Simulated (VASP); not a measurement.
Wanted: the native input for a VASP 6.6.1 run.

| Item | Value |
| --- | --- |
| Task | relaxation of volume and atoms at fixed shape |
| Functional | PBE |
| Potentials or basis | VASP PAW PBE potentials, release 64 (Li_sv) |
| Cutoff | 600 eV |
| k mesh | 12 × 12 × 12 |
| Occupations | fermi-dirac, width 0.1 eV |
| Spin | no spin polarisation |
| Dipole correction | no |
| Further INCAR settings | ALGO = Normal; EDIFF = 1e-07; IBRION = 2; EDIFFG = -0.02; NSW = 80; ISIF = 8 |

The structure of Li lies in POSCAR:

```
Li
1.0
    3.5100000000      0.0000000000      0.0000000000
    0.0000000000      3.5100000000      0.0000000000
    0.0000000000      0.0000000000      3.5100000000
Li
2
Direct
    0.0000000000      0.0000000000      0.0000000000
    0.5000000000      0.5000000000      0.5000000000
```

The input as run:

INCAR

```
ALGO     = Normal         # electronic algorithm
EDIFF    = 1E-7           # SCF threshold, eV
EDIFFG   = -0.02          # ionic threshold
ENCUT    = 600            # plane-wave cutoff, eV
GGA      = PE             # functional
IBRION   = 2              # ionic algorithm
ISIF     = 8              # what is computed and relaxed
ISMEAR   = -1             # smearing method
LASPH    = True           # aspherical terms in the spheres
LCHARG   = False          # write CHGCAR
LREAL    = False          # projectors in reciprocal space
LWAVE    = False          # write WAVECAR
NELM     = 80             # most SCF steps
NSW      = 80             # ionic steps
PREC     = Accurate       # precision mode
SIGMA    = 0.1            # smearing width, eV
```

KPOINTS

```
k-points
0
Gamma
  12 12 12
```

Potentials or basis: VASP PAW PBE potentials, release 64 (Li_sv).

The run is started by

```bash
$ cat potpaw_PBE.64/Li_sv/POTCAR > POTCAR
$ mpirun -np 1 vasp_std > vasp.out
```

Results of the run:

```yaml
Relaxed_volume: 20.15 Å³/atom
Relaxed_cell: a = 3.429 Å, b = 3.429 Å, c = 3.429 Å, α = 90.00°, β = 90.00°, γ = 90.00°
Space_group_after_relaxing_to_0.1_Å: Im-3m (No. 229)
Energy_gained_by_relaxing: 4.5 meV/atom
Ionic_steps: 3
Pressure_after_relaxing: -0.1 GPa
Band_gap_on_the_k_mesh: zero (bands 3 and 4 overlap by 4.54 eV)
```

Caveat: the cutoff is under 1.25 times the usual one of these potentials, so pressure, stress and relaxed cells hold a basis-set (Pulay) error.

Wall time 85 s on 1 thread of Intel(R) Xeon(R) Processor (Emerald Rapids) (shared host), peak memory 0.16 GiB.
